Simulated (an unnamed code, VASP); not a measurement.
# Al8H in VASP and in the unnamed code

File INCAR:

```
PREC = Accurate ; ENCUT = 520
EDIFF = 1E-6 ; ISMEAR = 0
SIGMA = 0.1 ; LREAL = Auto
LASPH = T ; NELM = 80
ALGO = Normal ; ISIF = 2
LWAVE = F ; LCHARG = T
LDIPOL = T ; IDIPOL = 3
DIPOL = 0.5 0.5 0.305 ; GGA = PE
LELF = T ; LVHAR = T
LVACPOTAV = T ; NBANDS = 40
```

KPOINTS

```
Automatic mesh
0
Gamma
  5 4 1
```

Contents of POSCAR:

```
Al8H
1.0
    5.7135165837      0.0000000000      0.0000000000
    0.0000000000      8.0801326415      0.0000000000
    0.0000000000      0.0000000000     22.2432786975
Al H
16 2
Direct
    0.2500000000      0.2500000000      0.1798296040
    0.2500000000      0.7500000000      0.1798296040
    0.7500000000      0.2500000000      0.1798296040
    0.7500000000      0.7500000000      0.1798296040
    0.0000000000      0.0000000000      0.2440458181
    0.0000000000      0.5000000000      0.2440458181
    0.5000000000      0.0000000000      0.2440458181
    0.5000000000      0.5000000000      0.2440458181
    0.2500000000      0.2500000000      0.3102598702
    0.2500000000      0.7500000000      0.3102598702
    0.7500000000      0.2500000000      0.3102598702
    0.7500000000      0.7500000000      0.3102598702
    0.0000000000      0.0000000000      0.3705963860
    0.0000000000      0.5000000000      0.3705963860
    0.5000000000      0.0000000000      0.3705963860
    0.5000000000      0.5000000000      0.3705963860
    0.2500000000      0.1769195165      0.5324430296
    0.2500000000      0.3230804835      0.5324430296
```

Input for the unnamed code:

```yaml
crystal:
  lattice:
    - [5.7135165837, 0.0, 0.0]
    - [0.0, 8.0801326415, 0.0]
    - [0.0, 0.0, 22.2432786975]
  atoms:
    - { symbol: Al, position: [0.25, 0.25, 0.179829604] }
    - { symbol: Al, position: [0.25, 0.75, 0.179829604] }
    - { symbol: Al, position: [0.75, 0.25, 0.179829604] }
    - { symbol: Al, position: [0.75, 0.75, 0.179829604] }
    - { symbol: Al, position: [0.0, 0.0, 0.2440458181] }
    - { symbol: Al, position: [0.0, 0.5, 0.2440458181] }
    - { symbol: Al, position: [0.5, 0.0, 0.2440458181] }
    - { symbol: Al, position: [0.5, 0.5, 0.2440458181] }
    - { symbol: Al, position: [0.25, 0.25, 0.3102598702] }
    - { symbol: Al, position: [0.25, 0.75, 0.3102598702] }
    - { symbol: Al, position: [0.75, 0.25, 0.3102598702] }
    - { symbol: Al, position: [0.75, 0.75, 0.3102598702] }
    - { symbol: Al, position: [0.0, 0.0, 0.370596386] }
    - { symbol: Al, position: [0.0, 0.5, 0.370596386] }
    - { symbol: Al, position: [0.5, 0.0, 0.370596386] }
    - { symbol: Al, position: [0.5, 0.5, 0.370596386] }
    - { symbol: H, position: [0.25, 0.1769195165, 0.5324430296] }
    - { symbol: H, position: [0.25, 0.3230804835, 0.5324430296] }
basis:
  ecutwfc: 420
kpoints:
  mp_grid: { grid: [5, 4, 1] }
hamiltonian:
  xc: pbe
  pseudopotentials: { kind: paw, paw: { folder: soft_1 } }
scf:
  occupations: { method: gaussian, width: 0.1 }
output:
  forces: true
  eigenvalues: true
  write_density: true
  write_potential: true
  elf: true
  volumetric_format: npy
efield:
  axis: 3
  dipole_correction: true
  ramp_width: 0.04
```

Alike in both runs: task single point; functional PBE; k mesh 5 × 4 × 1; occupations gaussian, width 0.1 eV; no spin polarisation.

|  | VASP | unnamed code |
| --- | --- | --- |
| version | VASP 6.6.1 | unnamed code |
| potentials or method | VASP PAW PBE potentials, release 64 (Al, H) | scalar-relativistic, plane waves, PAW |
| plane-wave cutoff (eV) | 520 | 420 |
| valence electrons in the cell | 50 | 50 |

The unnamed code gave:

| Item | Value |
| --- | --- |
| gap on the k mesh at the Fermi level (eV) | none |
| rms of the force components (eV/Å) | 0.895 |
| work function, face that differs most (eV) | 4.11 |

Q: Estimate VASP's values.

A: gap on the k mesh at the Fermi level (eV): none; rms of the force components (eV/Å): 0.896; work function, face that differs most (eV): 4.11.

Atom by atom the forces differ by 0.001 eV/Å (rms over components). A gap of «none» marks a metal or a gap that the smearing closes. The unnamed code's warnings: xc potential rough in thin density.

Time and hardware:

|  | VASP | unnamed code |
| --- | --- | --- |
| wall time | not given | 45 s |
| run on | 1 core | 1 thread |
| processor | Intel Xeon Platinum 8488C (Sapphire Rapids) | Arm Neoverse V2 |
| launch command | `mpirun -np 1 vasp_std > vasp.out` | `dft run input.yaml --threads 1 --pin off --max-ram 3072MiB --backend cpu --events-out ev --progress --plain --runs-dir out` |

Each run was timed once on a shared host, so it is rough. A run may also have computed things that aren't shown. The unnamed code was a development build.
